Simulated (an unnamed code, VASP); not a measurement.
**Two plane-wave programs on GaSb**

```xyz
2
Lattice="-1.6282 2.7753 3.0836 1.6282 -2.7753 3.0836 1.6282 2.7753 -3.0836" Properties=species:S:1:pos:R:3 pbc="T T T"
Ga    0.0000    0.0000    0.0000
Sb    0.0000    0.0000    3.0836
```

Change from the starting cell: volume 27.869 Å^3 an atom, stretch along a over the lengths across it, relative to the relaxed cell 0.9480.

Alike in both runs: task single point; functional PBE; k mesh 18 × 18 × 18; occupations gaussian, width 0.15 eV; no spin polarisation.

```csv
,VASP,unnamed code
version,VASP 6.6.1,unnamed code
potentials or method,"VASP PAW PBE potentials, release 64 (Ga_d, Sb)","scalar-relativistic, plane waves, PAW"
plane-wave cutoff (eV),520,420
valence electrons in the cell,18,28
```

The unnamed code gave:

```
gap on the k mesh at the Fermi level (eV)                     : none
pressure (GPa)                                                : -5.3
traceless stress, the component that is largest in VASP (GPa) : -1.14
```

Problem. Which values does VASP return?

Solution. gap on the k mesh at the Fermi level (eV): none; pressure (GPa): -5.4; traceless stress, the component that is largest in VASP (GPa): -1.13.

A gap of «none» marks a metal or a gap that the smearing closes. VASP's potentials hold 18 valence electrons a cell and the unnamed code's 28, so a difference there can come from the potentials and not from the codes.

Spin-orbit coupling is off throughout.

Time and hardware:

|  | VASP | unnamed code |
| --- | --- | --- |
| wall time | not given | 15 s |
| run on | 1 core | 2 threads |
| processor | Intel Xeon 8259CL | Intel Xeon Platinum 8488C (Sapphire Rapids) |
| launch command | `mpirun -np 1 vasp_std > vasp.out` | `dft run input.yaml --threads 2 --pin off --max-ram 4096MiB --backend cpu --events-out ev --progress --plain --runs-dir out` |

Each time is that of a single run on a host shared with other jobs, which can slow it. A time includes anything else that the run computed. The unnamed code was a development build.
